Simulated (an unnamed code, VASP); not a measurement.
**Two plane-wave programs on BaTe**

```
Ba Te
1.0
     4.09197    0.00000    0.00000
     0.00000    4.09197    0.00000
     0.00000    0.00000    4.09197
Ba Te
1 1
Direct
  0.00000 0.00000 0.00000
  0.50000 0.50000 0.50000
```

Change from the starting cell: strain -0.040 along x and y, -0.040 along z, atoms carried along.

Alike in both runs: task single point; functional PBEsol; k mesh 6 × 6 × 6; occupations gaussian, width 0.05 eV; no spin polarisation.

|  | VASP | unnamed code |
| --- | --- | --- |
| version | VASP 6.6.1 | unnamed code |
| potentials or method | VASP PAW PBE potentials, release 64 (Ba_sv, Te) | scalar-relativistic, plane waves, PAW |
| plane-wave cutoff (eV) | 520 | 420 |
| valence electrons in the cell | 16 | 26 |

The unnamed code gave:

```
gap on the k mesh at the Fermi level (eV) : 0.51
least direct gap on the mesh (eV)         : 0.84
pressure (GPa)                            : 2.1
```

Question: Estimate VASP's values.

Answer: gap on the k mesh at the Fermi level (eV): 0.37; least direct gap on the mesh (eV): 0.74; pressure (GPa): 2.8.

VASP's potentials were made for PBE, not for PBEsol. With one functional, cell and mesh, what is left measures potentials, basis and numerics. VASP's potentials hold 16 valence electrons a cell and the unnamed code's 26, so a difference there can come from the potentials and not from the codes.

Spin-orbit coupling is off throughout.
